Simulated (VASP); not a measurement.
# Li (I4/mmm) in VASP: notebook

Li is run at these levels: r2SCAN; tasks: single point.

Everything below comes from runs of VASP 6.6.1. Logs are shortened: lines on timing, memory, paths and dates and some standing lists are left out, and cuts for length are marked.

## (1) The cell of the first run

The structure is tetragonal, space group I4/mmm (No. 139). The conventional cell has a = 3.161 Å, b = 3.161 Å, c = 4.404 Å, α = 90.00°, β = 90.00°, γ = 90.00°. Li (site symmetry 4/mmm) has 12 Li at 3.14 to 3.16 Å within 4.1 Å.

## (2) Single point, r2SCAN (strain +0.015 along x and y, +0.000 along z)

POSCAR

```
Li
1.0
    0.0000000000      2.2350300000      2.2020000000
    2.2350300000      0.0000000000      2.2020000000
    2.2350300000      2.2350300000      0.0000000000
Li
1
Direct
    0.0000000000      0.0000000000      0.0000000000
```

INCAR.step1

```
ALGO = Normal ; EDIFF = 1E-5
ENCUT = 830 ; GGA = PE
GGA_COMPAT = F ; ISMEAR = 0
LASPH = T ; LCHARG = F
LREAL = F ; LWAVE = T
NBANDS = 8 ; NELM = 120
PREC = Accurate ; SIGMA = 0.15
```

INCAR.step2

```
ALGO = Normal ; EDIFF = 1E-6
ENCUT = 830 ; GGA_COMPAT = F
ISIF = 2 ; ISMEAR = 0
ISTART = 1 ; LASPH = T
LCHARG = T ; LELF = T
LMIXTAU = T ; LREAL = F
LVHAR = T ; LWAVE = F
METAGGA = R2SCAN ; NBANDS = 8
NELM = 120 ; PREC = Accurate
SIGMA = 0.15
```

KPOINTS

```
k-points
0
Gamma
  18 18 18
```

Potentials or basis: VASP PAW PBE potentials, release 64 (Li_sv).

Command:

```
$ cat potpaw_PBE.64/Li_sv/POTCAR > POTCAR
$ cp INCAR.step1 INCAR
$ mpirun -np 1 vasp_std > vasp.out
$ cp INCAR.step2 INCAR
$ mpirun -np 1 vasp_std > vasp.out
```

OUTCAR:

```text
EDIFF = 1E-6
   ENCUT = 830
   ISIF = 2
   ISMEAR = 0
   ISTART = 1
   LASPH = T
   LREAL = F
   METAGGA = R2SCAN
   NELM = 120
   PREC = Accurate

 ion  position               nearest neighbor table
   1  0.000  0.000  0.000-

  LATTYP: Found a body centered tetragonal cell.
 ALAT       =     3.1608097383
 C/A-ratio  =     1.3933138546

  Lattice vectors:

 A1 = (   0.0000000000,  -2.2350300000,  -2.2020000000)
 A2 = (   0.0000000000,   2.2350300000,  -2.2020000000)
 A3 = (   2.2350300000,   0.0000000000,   2.2020000000)

Analysis of symmetry for initial positions (statically):
=====================================================================
 Subroutine PRICEL returns:
 Original cell was already a primitive cell.

 Routine SETGRP: Setting up the symmetry group for a
 body centered tetragonal supercell.

 Subroutine GETGRP returns: Found 16 space group operations
 (whereof 16 operations were pure point group operations)
 out of a pool of 16 trial point group operations.

The static configuration has the point symmetry D_4h.

Analysis of symmetry for dynamics (positions and initial velocities):
=====================================================================
 Subroutine PRICEL returns:
 Original cell was already a primitive cell.

 Routine SETGRP: Setting up the symmetry group for a
 body centered tetragonal supercell.

 Subroutine GETGRP returns: Found 16 space group operations
 (whereof 16 operations were pure point group operations)
 out of a pool of 16 trial point group operations.

The dynamic configuration has the point symmetry D_4h.

 Subroutine INISYM returns: Found 16 space group operations
 (whereof 16 operations are pure point group operations),
 and found     1 'primitive' translations

----------------------------------------------------------------------------------------

                                     Primitive cell

  volume of cell :      21.9996

  direct lattice vectors                    reciprocal lattice vectors
     0.000000000  2.235030000  2.202000000    -0.223710644  0.223710644  0.227066303
     2.235030000  0.000000000  2.202000000     0.223710644 -0.223710644  0.227066303
     2.235030000  2.235030000  0.000000000     0.223710644  0.223710644 -0.227066303

  length of vectors
     3.137540932  3.137540932  3.160809738     0.389425231  0.389425231  0.389425231

  position of ions in fractional coordinates (direct lattice)
     0.000000000  0.000000000  0.000000000

  ion indices of the primitive-cell ions
   primitive index   ion index
                 1           1

----------------------------------------------------------------------------------------

 KPOINTS: k-points

Automatic generation of k-mesh.
 Grid dimensions read from file:
 generate k-points for:   18   18   18

 Generating k-lattice:

  Cartesian coordinates                     Fractional coordinates (reciprocal lattice)
    -0.012428369  0.012428369  0.012614795     0.055555556 -0.000000000  0.000000000
     0.012428369 -0.012428369  0.012614795    -0.000000000  0.055555556  0.000000000
     0.012428369  0.012428369 -0.012614795     0.000000000  0.000000000  0.055555556

  Length of vectors
     0.021634735  0.021634735  0.021634735

  Shift w.r.t. Gamma in fractional coordinates (k-lattice)
     0.000000000  0.000000000  0.000000000

 Subroutine IBZKPT returns following result:
 ===========================================

 Found    480 irreducible k-points:

 Following reciprocal coordinates:
            Coordinates               Weight
  0.000000  0.000000  0.000000      1.000000
  0.055556  0.000000  0.000000      8.000000
  0.111111  0.000000  0.000000      8.000000
  0.166667  0.000000  0.000000      8.000000
  0.222222  0.000000  0.000000      8.000000
  0.277778  0.000000  0.000000      8.000000
[... 16 lines left out ...]
 -0.277778  0.055556  0.000000      8.000000
 -0.222222  0.055556  0.000000      8.000000
 [... further k-points ...]
   k-points           NKPTS =    480   k-points in BZ     NKDIM =    480   number of bands    NBANDS=      8
   number of dos      NEDOS =    301   number of ions     NIONS =      1
   total plane-waves  NPLWV =  27000
   dimension x,y,z NGX =    30 NGY =   30 NGZ =   30
   dimension x,y,z NGXF=    60 NGYF=   60 NGZF=   60
   ions per type =               1
   NGX,Y,Z   is equivalent  to a cutoff of  15.90, 15.90, 15.78 a.u.
   NGXF,Y,Z  is equivalent  to a cutoff of  31.79, 31.79, 31.56 a.u.
 SYSTEM =  unknown system
   PREC   = accura    normal or accurate (medium, high low for compatibility)
   ISTART =      1    job   : 0-new  1-cont  2-samecut
   ICHARG =      0    charge: 1-file 2-atom 10-const
   ISPIN  =      1    spin polarized calculation?
   LNONCOLLINEAR =      F non collinear calculations
   LSORBIT =      F    spin-orbit coupling
   LASPH  =      T    aspherical Exc in radial PAW
   ENCUT  =  830.0 eV  61.00 Ry    7.81 a.u.   7.37  7.37  7.42*2*pi/ulx,y,z
   NELM   =    120;   NELMIN=  2; NELMDL=  0     # of ELM steps
   EDIFF  = 0.1E-05   stopping-criterion for ELM
   LREAL  =      F    real-space projection
   EDIFFG = 0.1E-04   stopping-criterion for IOM
   NSW    =      0    number of steps for IOM
   IBRION =     -1    ionic relax: 0-MD 1-quasi-New 2-CG
   NFREE  =      0    steps in history (QN), initial steepest desc. (CG)
   ISIF   =      2    stress and relaxation
   ISYM   =      2    0-nonsym 1-usesym 2-fastsym
   POTIM  = 0.5000    time-step for ionic-motion
   TEBEG  =    0.0;   TEEND  =   0.0 temperature during run
   PSTRESS=    0.0 pullay stress
   NELECT =       3.0000    total number of electrons
   NUPDOWN=      -1.0000    fix difference up-down
   EMIN   =  10.00;   EMAX   =-10.00  energy-range for DOS
   EFERMI =   0.00;   METHOD = LEGACY
   ISMEAR =     0;   SIGMA  =   0.15  broadening in eV -4-tet -1-fermi 0-gaus
   EFERMI_NEDOS =   21; number of points for ismear=-14 and -15
   IALGO  =     38    algorithm
   IMIX   =      4    mixing-type and parameters
     AMIX     =   0.40;   BMIX     =  1.00
     AMIX_MAG =   1.60;   BMIX_MAG =  1.00
  volume/ion in A,a.u.               =      22.00       148.46
  Fermi-wavevector in a.u.,A,eV,Ry     =   0.842644  1.592365  9.660792  0.710048
  Thomas-Fermi vector in A             =   1.957383
   LORBIT       =      0    0 simple, 1 ext, 2 COOP (PROOUT), +10 PAW based schemes
   METAGGA = R2SCAN    functional components
   LHFCALC =     F    Hartree Fock is set to
   AEXX    =    0.0000 exact exchange contribution
   IVDW    =     0    specifies the selected vdW correction
   LEPSILON=     F    determine dielectric tensor
   LRPA    =     F    only Hartree local field effects (RPA)
 non-spin polarized calculation
 Gauss-broadening in eV      SIGMA  =   0.15
  energy-cutoff  :      830.00
  volume of cell :       22.00
 maximum number of plane-waves:      1235
 NGX is ok and might be reduce to    30

 number of electron       3.0000000 magnetization

 Free energy of the ion-electron system (eV)
  ---------------------------------------------------
  ext. energy  EPLUGINS =         0.00000000
  ---------------------------------------------------
  free energy    TOTEN  =        -2.38727519 eV

  energy without entropy =       -2.38284966  energy(sigma->0) =       -2.38506242

 E-fermi :   0.4417     XC(G=0):  -7.2355

 val. band max:        0.4098537700   @ k =   0.5000   0.0556   0.2222
 cond. band min:       0.4450003040   @ k =   0.3889   0.0000   0.3889
 fundamental gap:      0.0351465340
 Fermi energy:         0.4417019966

 k-point     1 :       0.0000    0.0000    0.0000
  band No.  band energies     occupation
      1     -47.8525      2.00000
      2      -3.3036      2.00000
      3      15.5457      0.00000
      4      15.5713      0.00000
      5      15.5713      0.00000
      6      18.8074      0.00000
      7      18.8074      0.00000
      8      18.8668      0.00000

 k-point     2 :       0.0556    0.0000    0.0000
  band No.  band energies     occupation
      1     -47.8521      2.00000
      2      -3.2455      2.00000
      3      14.7976      0.00000
      4      15.3982      0.00000
      5      15.4010      0.00000
      6      18.3700      0.00000
      7      19.0826      0.00000
      8      19.1094      0.00000

 k-point     3 :       0.1111    0.0000    0.0000
  band No.  band energies     occupation
      1     -47.8509      2.00000
      2      -3.0712      2.00000
      3      13.1414      0.00000
      4      15.0139      0.00000
      5      15.0559      0.00000
      6      18.3006      0.00000
      7      19.7104      0.00000
      8      19.7365      0.00000

 k-point     4 :       0.1667    0.0000    0.0000
  band No.  band energies     occupation
      1     -47.8490      2.00000
      2      -2.7811      2.00000
      3      11.2996      0.00000
      4      14.5983      0.00000
      5      14.6819      0.00000
      6      18.4871      0.00000
      7      20.1155      0.00000
      8      20.2646      0.00000

 k-point     5 :       0.2222    0.0000    0.0000
  band No.  band energies     occupation
      1     -47.8468      2.00000
      2      -2.3762      2.00000
      3       9.4973      0.00000
      4      14.2365      0.00000
      5      14.3601      0.00000
      6      18.7053      0.00000
      7      19.6313      0.00000
      8      19.9373      0.00000
[... 177 lines left out ...]
 k-point    22 :      -0.3333    0.0556    0.0000
  band No.  band energies     occupation
      1     -47.8413      2.00000
      2      -0.9714      2.00000
      3       5.8285      0.00000
      4      13.0334      0.00000
      5      14.0995      0.00000
      6      17.2129      0.00000
      7      17.6230      0.00000
      8      20.1210      0.00000

 k-point    23 :      -0.2778    0.0556    0.0000
  band No.  band energies     occupation
      1     -47.8434      2.00000
      2      -1.6185      2.00000
      3       7.3190      0.00000
      4      13.0717      0.00000
      5      14.4564      0.00000
      6      17.8246      0.00000
      7      18.1237      0.00000
      8      20.0146      0.00000

 k-point    24 :      -0.2222    0.0556    0.0000
  band No.  band energies     occupation
      1     -47.8458      2.00000
      2      -2.1696      2.00000
      3       8.9623      0.00000
      4      13.2288      0.00000
      5      14.8255      0.00000
      6      18.3953      0.00000
      7      18.8186      0.00000
      8      19.7938      0.00000

 [... further k-points ...]

------------------------ aborting loop because EDIFF is reached ----------------------------------------

  FORCE on cell =-STRESS in cart. coord.  units (eV):
  Direction    XX          YY          ZZ          XY          YZ          ZX
  --------------------------------------------------------------------------------------
  -------------------------------------------------------------------------------------
  Total       -0.1065950     -0.1065950     -0.0847074      0.0000000      0.0000000     -0.0000000
  in kB       -7.7630687     -7.7630687     -6.1690463      0.0000000      0.0000000     -0.0000000
  external PRESSURE =      -7.2317279 kB  Pullay stress =       0.0000000 kB

 VOLUME and BASIS-vectors are now :
 -----------------------------------------------------------------------------
  energy-cutoff  :      830.00
  volume of cell :       22.00
      direct lattice vectors                 reciprocal lattice vectors
     0.000000000  2.235030000  2.202000000    -0.223710644  0.223710644  0.227066303
     2.235030000  0.000000000  2.202000000     0.223710644 -0.223710644  0.227066303
     2.235030000  2.235030000  0.000000000     0.223710644  0.223710644 -0.227066303

 POSITION                                       TOTAL-FORCE (eV/Angst)
 -----------------------------------------------------------------------------------
      0.00000      0.00000      0.00000        -0.000000     -0.000000      0.000000
 -----------------------------------------------------------------------------------
    total drift:                               -0.000000     -0.000000     -0.000000

  FREE ENERGIE OF THE ION-ELECTRON SYSTEM (eV)
  ---------------------------------------------------
  free  energy   TOTEN  =        -2.3872751870 eV

  energy  without entropy=       -2.3828496615  energy(sigma->0) =       -2.38506242
```

Run time: 14 min. Hardware: 1 thread of Oxide Virtual Turin-like, shared host; peak memory 0.23 GiB.

What came out:

```yaml
Free_energy: -2.3873 eV
Pressure: -0.7 GPa
Band_gap_on_the_k_mesh: zero (an odd number of electrons rules out a gap without spin polarisation)
```

Caveat: the cell differs from its parent crystal (strain +0.015 along x and y, +0.000 along z); the PAW data sets were made with another functional, which shifts forces and pressure a little.

## (3) Single point, r2SCAN (strain +0.030 along x and y, +0.000 along z)

POSCAR

```
Li
1.0
    0.0000000000      2.2680600000      2.2020000000
    2.2680600000      0.0000000000      2.2020000000
    2.2680600000      2.2680600000      0.0000000000
Li
1
Direct
    0.0000000000      0.0000000000      0.0000000000
```

INCAR.step1

```
SYSTEM = Li
PREC = Accurate
ENCUT = 830
ISMEAR = 0
SIGMA = 0.15
LREAL = .False.
LASPH = .True.
NELM = 120
NBANDS = 8
GGA = PE
ALGO = Normal
EDIFF = 1E-5
LWAVE = .True.
LCHARG = .False.
GGA_COMPAT = .False.
```

INCAR.step2

```
SYSTEM = Li
PREC = Accurate
ENCUT = 830
EDIFF = 1E-6
ISMEAR = 0
SIGMA = 0.15
LREAL = .False.
LASPH = .True.
NELM = 120
ALGO = Normal
ISIF = 2
LWAVE = .False.
LCHARG = .False.
METAGGA = R2SCAN
LMIXTAU = .True.
NBANDS = 8
ISTART = 1
GGA_COMPAT = .False.
```

KPOINTS

```
Automatic mesh
0
Gamma
  18 18 18
  0 0 0
```

Potentials or basis: VASP PAW PBE potentials, release 64 (Li_sv).

Command:

```
$ cat potpaw_PBE.64/Li_sv/POTCAR > POTCAR
$ cp INCAR.step1 INCAR
$ mpirun -np 1 vasp_std > vasp.out
$ cp INCAR.step2 INCAR
$ mpirun -np 1 vasp_std > vasp.out
```

Wall time 14 min (1 thread of Oxide Virtual Turin-like, shared host); peak memory 0.24 GiB.

Results (log left out):

```yaml
Free_energy: -2.3837 eV
Pressure: -1.0 GPa
Band_gap_on_the_k_mesh: zero (an odd number of electrons rules out a gap without spin polarisation)
```

Stress tensor (GPa, compression positive):
```
-1.06  0.00  0.00
 0.00 -1.06  0.00
 0.00  0.00 -0.83
```

Levels at points of the mesh, in eV from the Fermi level:
| k point | band 1 | band 2 | band 3 | band 4 | band 5 |
| --- | --- | --- | --- | --- | --- |
| (0.00, 0.00, 0.00) | -48.35 | -3.70 | 14.79 | 14.84 | 14.84 |
| (0.50, 0.00, 0.00) | -48.34 | 0.02 | 2.84 | 12.76 | 13.24 |
| (0.50, 0.50, 0.00) | -48.34 | 1.85 | 4.91 | 8.35 | 8.35 |
| (0.50, 0.00, 0.50) | -48.34 | 1.45 | 4.51 | 8.72 | 8.86 |

Caveat: the cell differs from its parent crystal (strain +0.030 along x and y, +0.000 along z); the PAW data sets were made with another functional, which shifts forces and pressure a little.

## (4) Single point, r2SCAN (strain +0.015 along x and y, +0.030 along z)

POSCAR

```
Li
1.0
    0.0000000000      2.2350300000      2.2680600000
    2.2350300000      0.0000000000      2.2680600000
    2.2350300000      2.2350300000      0.0000000000
Li
1
Direct
    0.0000000000      0.0000000000      0.0000000000
```

INCAR.step1

```
ALGO = Normal ; EDIFF = 1E-5
ENCUT = 830 ; GGA = PE
GGA_COMPAT = F ; ISMEAR = 0
LASPH = T ; LCHARG = F
LREAL = F ; LWAVE = T
NBANDS = 8 ; NELM = 120
PREC = Accurate ; SIGMA = 0.15
```

INCAR.step2

```
ALGO = Normal ; EDIFF = 1E-6
ENCUT = 830 ; GGA_COMPAT = F
ISIF = 2 ; ISMEAR = 0
ISTART = 1 ; LASPH = T
LCHARG = T ; LELF = T
LMIXTAU = T ; LREAL = F
LVHAR = T ; LWAVE = F
METAGGA = R2SCAN ; NBANDS = 8
NELM = 120 ; PREC = Accurate
SIGMA = 0.15
```

KPOINTS

```
k-points
0
Gamma
  18 18 18
```

Command:

```
$ cat potpaw_PBE.64/Li_sv/POTCAR > POTCAR
$ cp INCAR.step1 INCAR
$ mpirun -np 1 vasp_std > vasp.out
$ cp INCAR.step2 INCAR
$ mpirun -np 1 vasp_std > vasp.out
```

It took 13 min on 1 thread of Oxide Virtual Turin-like, shared host; peak memory 0.23 GiB.

It converged, with:

```yaml
Free_energy: -2.3839 eV
Pressure: -1.0 GPa
Band_gap_on_the_k_mesh: zero (an odd number of electrons rules out a gap without spin polarisation)
```

Levels at points of the mesh, in eV from the Fermi level:
| k point | band 1 | band 2 | band 3 | band 4 | band 5 | band 6 |
| --- | --- | --- | --- | --- | --- | --- |
| (0.00, 0.00, 0.00) | -48.36 | -3.70 | 14.81 | 14.81 | 14.83 | 18.01 |
| (0.50, 0.00, 0.00) | -48.35 | 0.01 | 2.83 | 12.88 | 13.14 | 16.27 |
| (0.50, 0.50, 0.00) | -48.34 | 1.45 | 4.51 | 8.78 | 8.78 | 10.64 |
| (0.50, 0.00, 0.50) | -48.34 | 1.64 | 4.71 | 8.53 | 8.60 | 10.44 |

Caveat: the cell differs from its parent crystal (strain +0.015 along x and y, +0.030 along z); the PAW data sets were made with another functional, which shifts forces and pressure a little.

## (5) Single point, r2SCAN (strain +0.030 along x and y, +0.015 along z)

POSCAR

```
Li
1.0
    0.0000000000      2.2680600000      2.2350300000
    2.2680600000      0.0000000000      2.2350300000
    2.2680600000      2.2680600000      0.0000000000
Li
1
Direct
    0.0000000000      0.0000000000      0.0000000000
```

INCAR.step1

```
PREC     = Accurate       # precision mode
ENCUT    = 830            # plane-wave cutoff, eV
ISMEAR   = 0              # smearing method
SIGMA    = 0.15           # smearing width, eV
LREAL    = False          # projectors in reciprocal space
LASPH    = True           # aspherical terms in the spheres
NELM     = 120            # most SCF steps
NBANDS   = 8              # bands
GGA      = PE             # functional
ALGO     = Normal         # electronic algorithm
EDIFF    = 1E-5           # SCF threshold, eV
LWAVE    = True           # write WAVECAR
LCHARG   = False          # write CHGCAR
GGA_COMPAT= False
```

INCAR.step2

```
PREC     = Accurate       # precision mode
ENCUT    = 830            # plane-wave cutoff, eV
EDIFF    = 1E-6           # SCF threshold, eV
ISMEAR   = 0              # smearing method
SIGMA    = 0.15           # smearing width, eV
LREAL    = False          # projectors in reciprocal space
LASPH    = True           # aspherical terms in the spheres
NELM     = 120            # most SCF steps
ALGO     = Normal         # electronic algorithm
ISIF     = 2              # what is computed and relaxed
LWAVE    = False          # write WAVECAR
LCHARG   = True           # write CHGCAR
METAGGA  = R2SCAN         # meta-GGA
LMIXTAU  = True         
LELF     = True           # ELF
LVHAR    = True         
NBANDS   = 8              # bands
ISTART   = 1            
GGA_COMPAT= False
```

KPOINTS

```
regular mesh
0
Gamma
  18 18 18
```

Command:

```
$ cat potpaw_PBE.64/Li_sv/POTCAR > POTCAR
$ cp INCAR.step1 INCAR
$ mpirun -np 1 vasp_std > vasp.out
$ cp INCAR.step2 INCAR
$ mpirun -np 1 vasp_std > vasp.out
```

It took 13 min on 1 thread of Oxide Virtual Turin-like, shared host; peak memory 0.23 GiB.

The run converged. Its results:

```yaml
Free_energy: -2.3817 eV
Pressure: -1.1 GPa
Band_gap_on_the_k_mesh: zero (an odd number of electrons rules out a gap without spin polarisation)
```

Levels at points of the mesh, in eV from the Fermi level:
```
           k point  band 1  band 2  band 3  band 4  band 5  band 6  band 7
(0.00, 0.00, 0.00)  -48.39   -3.68   14.66   14.68   14.68   17.87   17.87
(0.50, 0.00, 0.00)  -48.38    0.02    2.79   12.76   13.00   16.13   16.43
(0.50, 0.50, 0.00)  -48.37    1.70    4.72    8.41    8.41   10.28   15.16
(0.50, 0.00, 0.50)  -48.37    1.50    4.53    8.59    8.66   10.49   15.33
```

Caveat: the cell differs from its parent crystal (strain +0.030 along x and y, +0.015 along z); the PAW data sets were made with another functional, which shifts forces and pressure a little.

## (6) The runs side by side

| cell | gap on the mesh (eV) | pressure (GPa) |
| --- | --- | --- |
| a = 3.138, b = 3.138, c = 3.161 Å, angles 59.8, 59.8, 60.5°, 1 atom | none | -0.7 |
| a = 3.161, b = 3.161, c = 3.208 Å, angles 59.5, 59.5, 61.0°, 1 atom | none | -1.0 |
| a = 3.184, b = 3.184, c = 3.161 Å, angles 60.2, 60.2, 59.5°, 1 atom | none | -1.0 |
| a = 3.184, b = 3.184, c = 3.208 Å, angles 59.8, 59.8, 60.5°, 1 atom | none | -1.1 |

Alike in all rows: task single point; level r2SCAN; potentials or basis VASP PAW PBE potentials, release 64 (Li_sv); no spin polarisation; k mesh 18 × 18 × 18; cutoff (eV) 830; smearing gaussian 0.15 eV.

Caveats: the PAW data sets were made with another functional, which shifts forces and pressure a little.

Absolute energies hang on the potentials; compare differences alone.

The gap in the log of VASP goes by the Fermi energy; the results here count the filled bands.